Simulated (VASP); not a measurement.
# LaB6 in VASP: further runs

LaB6 is run at these levels: PBE; tasks: single point, relaxation of cell and atoms.

Program: VASP 6.6.1. These are calculated values, not measurements. Logs are shortened: lines on timing, memory, paths and dates and some standing lists are left out, and cuts for length are marked.

## (1) The cell of the first run

The structure is cubic, space group Pm-3m (No. 221). The conventional cell has a = 4.155 Å, b = 4.155 Å, c = 4.155 Å, α = 90.00°, β = 90.00°, γ = 90.00°. La (site symmetry m-3m) has 24 B at 3.05 Å and 6 La at 4.15 Å within 4.2 Å. B (site symmetry 4mm) has 5 B at 1.66 to 1.76 Å within 2.2 Å.

## (2) Single point, PBE

INCAR

```
PREC     = Accurate       # precision mode
ENCUT    = 500            # plane-wave cutoff, eV
EDIFF    = 1E-6           # SCF threshold, eV
ISMEAR   = 0              # smearing method
SIGMA    = 0.2            # smearing width, eV
LREAL    = False          # projectors in reciprocal space
LASPH    = True           # aspherical terms in the spheres
NELM     = 200            # most SCF steps
ALGO     = Normal         # electronic algorithm
ISIF     = 2              # what is computed and relaxed
LWAVE    = False          # write WAVECAR
LCHARG   = False          # write CHGCAR
GGA      = PE             # functional
NBANDS   = 24             # bands
GGA_COMPAT= False        
LMAXMIX  = 6              # l up to which the mixer works
```

KPOINTS

```
regular mesh
0
Gamma
  6 6 6
```

POSCAR

```
LaB6
1.0
    4.1548727335      0.0000000000      0.0000000000
    0.0000000000      4.1548727335      0.0000000000
    0.0000000000      0.0000000000      4.1548727335
La B
1 6
Direct
    0.5000000000      0.5000000000      0.5000000000
    0.6998274672      0.0000000000      0.0000000000
    0.3001725328      0.0000000000      0.0000000000
    0.0000000000      0.0000000000      0.6998274672
    0.0000000000      0.0000000000      0.3001725328
    0.0000000000      0.3001725328      0.0000000000
    0.0000000000      0.6998274672      0.0000000000
```

Potentials or basis: VASP PAW PBE potentials, release 64 (La, B).

On the command line:

```bash
$ cat potpaw_PBE.64/La/POTCAR potpaw_PBE.64/B/POTCAR > POTCAR
$ mpirun -np 1 vasp_std > vasp.out
```

OUTCAR:

```text
PREC = Accurate
   ENCUT = 500
   EDIFF = 1E-6
   ISMEAR = 0
   LREAL = False
   LASPH = True
   NELM = 200
   ISIF = 2
   GGA = PE

 ion  position               nearest neighbor table
   1  0.500  0.500  0.500-
   2  0.700  0.000  0.000-   3 1.66   4 1.76   5 1.76   6 1.76   7 1.76
   3  0.300  0.000  0.000-   2 1.66   4 1.76   5 1.76   6 1.76   7 1.76
   4  0.000  0.000  0.700-   5 1.66   3 1.76   2 1.76   6 1.76   7 1.76
   5  0.000  0.000  0.300-   4 1.66   3 1.76   2 1.76   6 1.76   7 1.76
   6  0.000  0.300  0.000-   7 1.66   3 1.76   4 1.76   5 1.76   2 1.76
   7  0.000  0.700  0.000-   6 1.66   3 1.76   4 1.76   5 1.76   2 1.76

  LATTYP: Found a simple cubic cell.
 ALAT       =     4.1548727335

  Lattice vectors:

 A1 = (   4.1548727335,   0.0000000000,   0.0000000000)
 A2 = (   0.0000000000,   4.1548727335,   0.0000000000)
 A3 = (   0.0000000000,   0.0000000000,   4.1548727335)

Analysis of symmetry for initial positions (statically):
=====================================================================
 Subroutine PRICEL returns:
 Original cell was already a primitive cell.

 Routine SETGRP: Setting up the symmetry group for a
 simple cubic supercell.

 Subroutine GETGRP returns: Found 48 space group operations
 (whereof 48 operations were pure point group operations)
 out of a pool of 48 trial point group operations.

The static configuration has the point symmetry O_h .

Analysis of symmetry for dynamics (positions and initial velocities):
=====================================================================
 Subroutine PRICEL returns:
 Original cell was already a primitive cell.

 Routine SETGRP: Setting up the symmetry group for a
 simple cubic supercell.

 Subroutine GETGRP returns: Found 48 space group operations
 (whereof 48 operations were pure point group operations)
 out of a pool of 48 trial point group operations.

The dynamic configuration has the point symmetry O_h .

 Subroutine INISYM returns: Found 48 space group operations
 (whereof 48 operations are pure point group operations),
 and found     1 'primitive' translations

----------------------------------------------------------------------------------------

                                     Primitive cell

  volume of cell :      71.7254
[... 94 lines left out ...]
   EDIFF  = 0.1E-05   stopping-criterion for ELM
   LREAL  =      F    real-space projection
   EDIFFG = 0.1E-04   stopping-criterion for IOM
   NSW    =      0    number of steps for IOM
   IBRION =     -1    ionic relax: 0-MD 1-quasi-New 2-CG
   NFREE  =      0    steps in history (QN), initial steepest desc. (CG)
   ISIF   =      2    stress and relaxation
   ISYM   =      2    0-nonsym 1-usesym 2-fastsym
   POTIM  = 0.5000    time-step for ionic-motion
   TEBEG  =    0.0;   TEEND  =   0.0 temperature during run
   PSTRESS=    0.0 pullay stress
   NELECT =      29.0000    total number of electrons
   NUPDOWN=      -1.0000    fix difference up-down
   EMIN   =  10.00;   EMAX   =-10.00  energy-range for DOS
   EFERMI =   0.00;   METHOD = LEGACY
   ISMEAR =     0;   SIGMA  =   0.20  broadening in eV -4-tet -1-fermi 0-gaus
   EFERMI_NEDOS =   21; number of points for ismear=-14 and -15
   IALGO  =     38    algorithm
   IMIX   =      4    mixing-type and parameters
     AMIX     =   0.40;   BMIX     =  1.00
     AMIX_MAG =   1.60;   BMIX_MAG =  1.00
  volume/ion in A,a.u.               =      10.25        69.15
  Fermi-wavevector in a.u.,A,eV,Ry     =   1.210551  2.287610 19.938438  1.465434
  Thomas-Fermi vector in A             =   2.346094
   LORBIT       =      0    0 simple, 1 ext, 2 COOP (PROOUT), +10 PAW based schemes
   GGA     = PE    functional components
   LHFCALC =     F    Hartree Fock is set to
   AEXX    =    0.0000 exact exchange contribution
   IVDW    =     0    specifies the selected vdW correction
   LEPSILON=     F    determine dielectric tensor
   LRPA    =     F    only Hartree local field effects (RPA)
 non-spin polarized calculation
 Gauss-broadening in eV      SIGMA  =   0.20
  energy-cutoff  :      500.00
  volume of cell :       71.73
 maximum number of plane-waves:      1856
   NGX = 15   NGY = 15   NGZ = 15

 number of electron      29.0000001 magnetization

 Free energy of the ion-electron system (eV)
  ---------------------------------------------------
  ext. energy  EPLUGINS =         0.00000000
  ---------------------------------------------------
  free energy    TOTEN  =       -49.05055670 eV

  energy without entropy =      -49.03036800  energy(sigma->0) =      -49.04046235

 E-fermi :   8.5967     XC(G=0): -11.2577

 val. band max:        8.5780900257   @ k =   0.5000   0.3333   0.0000
 cond. band min:       8.6522433163   @ k =   0.1667   0.1667   0.0000
 fundamental gap:      0.0741532906
 Fermi energy:         8.5966603705

 k-point     1 :       0.0000    0.0000    0.0000
  band No.  band energies     occupation
      1     -24.4980      2.00000
      2      -8.2264      2.00000
      3      -8.2264      2.00000
      4      -8.2264      2.00000
      5      -6.9574      2.00000
      6       0.6694      2.00000
[... 529 lines left out ...]
     23      12.9527      0.00000
     24      13.0573      0.00000

------------------------ aborting loop because EDIFF is reached ----------------------------------------

  FORCE on cell =-STRESS in cart. coord.  units (eV):
  Direction    XX          YY          ZZ          XY          YZ          ZX
  --------------------------------------------------------------------------------------
  -------------------------------------------------------------------------------------
  Total       -0.0099608     -0.0099608     -0.0099608      0.0000000     -0.0000000      0.0000000
  in kB       -0.2225005     -0.2225005     -0.2225005      0.0000000     -0.0000000      0.0000000
  external PRESSURE =      -0.2225005 kB  Pullay stress =       0.0000000 kB

 VOLUME and BASIS-vectors are now :
 -----------------------------------------------------------------------------
  energy-cutoff  :      500.00
  volume of cell :       71.73
      direct lattice vectors                 reciprocal lattice vectors
     4.154872734  0.000000000  0.000000000     0.240681259  0.000000000  0.000000000
     0.000000000  4.154872734  0.000000000     0.000000000  0.240681259  0.000000000
     0.000000000  0.000000000  4.154872734     0.000000000  0.000000000  0.240681259

 POSITION                                       TOTAL-FORCE (eV/Angst)
 -----------------------------------------------------------------------------------
      2.07744      2.07744      2.07744        -0.000000      0.000000      0.000000
      2.90769      0.00000      0.00000        -0.022470     -0.000000      0.000000
      1.24718      0.00000      0.00000         0.022470      0.000000      0.000000
      0.00000      0.00000      2.90769        -0.000000     -0.000000     -0.022470
      0.00000      0.00000      1.24718         0.000000      0.000000      0.022470
      0.00000      1.24718      0.00000        -0.000000      0.022470      0.000000
      0.00000      2.90769      0.00000         0.000000     -0.022470      0.000000
 -----------------------------------------------------------------------------------
    total drift:                                0.000000     -0.000000     -0.000000

  FREE ENERGIE OF THE ION-ELECTRON SYSTEM (eV)
  ---------------------------------------------------
  free  energy   TOTEN  =       -49.0505566951 eV

  energy  without entropy=      -49.0303679951  energy(sigma->0) =      -49.04046235
```

OSZICAR:

```text
N       E                     dE             d eps       ncg     rms          rms(c)
DAV:   1     0.189172029396E+03    0.18917E+03   -0.11060E+04  1032   0.150E+03
DAV:   2    -0.297896055710E+02   -0.21896E+03   -0.19161E+03  1184   0.265E+02
DAV:   3    -0.524039979613E+02   -0.22614E+02   -0.22237E+02  1424   0.107E+02
DAV:   4    -0.534847123105E+02   -0.10807E+01   -0.10784E+01  1672   0.166E+01
DAV:   5    -0.535241867122E+02   -0.39474E-01   -0.39413E-01  1440   0.252E+00    0.910E+00
DAV:   6    -0.493830867488E+02    0.41411E+01   -0.92177E+00  1560   0.155E+01    0.461E+00
DAV:   7    -0.490781529202E+02    0.30493E+00   -0.38202E+00  1448   0.902E+00    0.197E+00
DAV:   8    -0.492140014926E+02   -0.13585E+00   -0.15802E+00  1680   0.123E+01    0.146E+00
DAV:   9    -0.490814522983E+02    0.13255E+00   -0.22260E-01  1640   0.363E+00    0.798E-01
DAV:  10    -0.490530403490E+02    0.28412E-01   -0.28247E-01  1736   0.407E+00    0.261E-01
DAV:  11    -0.490511290182E+02    0.19113E-02   -0.20747E-02  1496   0.125E+00    0.129E-01
DAV:  12    -0.490510846570E+02    0.44361E-04   -0.68836E-04  1560   0.175E-01    0.959E-02
DAV:  13    -0.490505504897E+02    0.53417E-03   -0.25305E-03  1688   0.451E-01    0.909E-03
DAV:  14    -0.490505583842E+02   -0.78945E-05   -0.12549E-04  1448   0.775E-02    0.614E-03
DAV:  15    -0.490505566687E+02    0.17155E-05   -0.10525E-05  1688   0.256E-02    0.141E-03
DAV:  16    -0.490505566951E+02   -0.26371E-07   -0.80199E-07  1048   0.828E-03
   1 F= -.49050557E+02 E0= -.49040462E+02  d E =-.201887E-01
```

stdout:

```text
POSCAR found type information on POSCAR LaB
 POSCAR found :  2 types and       7 ions
 scaLAPACK will be used
 LDA part: xc-table for (Slater+PW92), standard interpolation
 POSCAR, INCAR and KPOINTS ok, starting setup
 FFT: planning ... GRIDC
 FFT: planning ... GRID_SOFT
 FFT: planning ... GRID
 WAVECAR not read
 entering main loop
```

Run time: 37 s. Hardware: 1 thread of Intel Xeon (Emerald Rapids), shared host; peak memory 0.19 GiB.

What came out:

* Free energy: -49.0506 eV
* Pressure: 0.0 GPa
* Largest force: 0.022 eV/Å
* Band gap on the k mesh: zero (an odd number of electrons rules out a gap without spin polarisation)

Forces on the atoms (eV/Å):
```
La   0.000  0.000  0.000
B   -0.022  0.000  0.000
B    0.022  0.000  0.000
B    0.000  0.000 -0.022
B    0.000  0.000  0.022
B    0.000  0.022  0.000
B    0.000 -0.022  0.000
```

Levels at points of the mesh, in eV from the Fermi level:
| k point | band 10 | band 11 | band 12 | band 13 | band 14 | band 15 | band 16 | band 17 | band 18 | band 19 |
| --- | --- | --- | --- | --- | --- | --- | --- | --- | --- | --- |
| (0.00, 0.00, 0.00) | -6.98 | -6.98 | -1.88 | -1.88 | -1.88 | 0.19 | 0.19 | 0.19 | 1.49 | 1.49 |
| (0.50, 0.00, 0.00) | -6.47 | -3.48 | -3.48 | -3.21 | -2.49 | -1.50 | 1.44 | 1.55 | 1.55 | 1.89 |
| (0.50, 0.50, 0.00) | -6.18 | -4.46 | -4.46 | -2.90 | -2.90 | 1.00 | 1.00 | 1.92 | 1.94 | 1.94 |
| (0.50, 0.50, 0.50) | -4.74 | -4.74 | -2.41 | -2.41 | -2.41 | 1.44 | 1.73 | 1.73 | 1.73 | 1.74 |

Caveat: spin-orbit coupling is left out, which moves the levels of the heavy elements; an odd number of electrons without spin polarisation forces a metal; a magnetic or distorted state may lie lower.

[end of part 1 of 2]

The gap in the log of VASP goes by the Fermi energy; the results here count the filled bands.